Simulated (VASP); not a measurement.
CuW2, 3 atoms in the cell. It takes space group P6/mmm (No. 191, hexagonal). The conventional cell has a = 4.488 Å, b = 4.488 Å, c = 2.680 Å, α = 90.00°, β = 90.00°, γ = 120.00°. Within 3.5 Å of Cu (site symmetry 6/mmm) lie 2 Cu at 2.68 Å and 12 W at 2.92 Å. Within 3.4 Å of W (site symmetry -6m2) lie 5 W at 2.59 to 2.68 Å and 6 Cu at 2.92 Å. 

| Item | Value |
| --- | --- |
| Program | VASP 6.6.1 |
| Task | single point |
| Functional | PBE |
| Potentials or basis | VASP PAW PBE potentials, release 64 (Cu, W_sv) |
| Cutoff | 600 eV |
| k mesh | 6 × 6 × 4 |
| Occupations | gaussian, width 0.1 eV |
| Spin | no spin polarisation |
| Dipole correction | no |
| Further INCAR settings | ALGO = Normal; EDIFF = 1e-06; NBANDS = 26 |

Potentials or basis: VASP PAW PBE potentials, release 64 (Cu, W_sv).

Launch:

```sh
$ cat potpaw_PBE.64/Cu/POTCAR potpaw_PBE.64/W_sv/POTCAR > POTCAR
$ mpirun -np 1 vasp_std > vasp.out
```

Hardware: 1 thread of Intel Xeon 8481C, with other jobs on the host.

**Question.** Estimate the wall time of this run.

**Answer.** It took 32 s on 1 thread of Intel Xeon 8481C (shared host), peak memory 0.19 GiB. Counts: scf iterations 19, k points 21.
